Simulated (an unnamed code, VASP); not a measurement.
# GaN in VASP and in the unnamed code

```xyz
2
Lattice="3.2169 0.0000 0.0000 -1.6085 2.7859 0.0000 0.0000 0.0000 23.8000" Properties=species:S:1:pos:R:3 pbc="T T T"
Ga    0.0000    1.8573    7.0000
N     1.6085    0.9286    7.0000
```

Alike in both runs: functional revPBE; dispersion D3(BJ); k mesh 12 × 12 × 1; occupations gaussian, width 0.03 eV; no spin polarisation.

The unnamed code relaxed the structure, and its values are those at the end. VASP's run is a single point on that final structure, the one shown.

|  | VASP | unnamed code |
| --- | --- | --- |
| version | VASP 6.6.1 | unnamed code |
| potentials or method | VASP PAW PBE potentials, release 64 (Ga_d, N) | scalar-relativistic, plane waves, PAW |
| plane-wave cutoff (eV) | 520 | 420 |
| valence electrons in the cell | 18 | 18 |

VASP gave:

- gap on the k mesh at the Fermi level (eV): 2.19
- least direct gap on the mesh (eV): 2.49

Q: What did the unnamed code give for the same quantities?

A: gap on the k mesh at the Fermi level (eV): 2.18; least direct gap on the mesh (eV): 2.47.

VASP's potentials were made for PBE, not for revPBE. The unnamed code's warnings: slab cell height set, structure snapped to symmetry, xc potential rough in thin density.

How long it took:

- unnamed code: 23 s of wall time on 2 threads of an Intel Xeon Platinum 8488C (Sapphire Rapids), started by `dft run input.yaml --threads 2 --pin off --max-ram 5120MiB --backend cpu --events-out ev --progress --plain --runs-dir out`.

Each time is that of a single run on a host shared with other jobs, which can slow it. The unnamed code's time covers its whole relaxation, of 6 steps. The unnamed code was a development build.
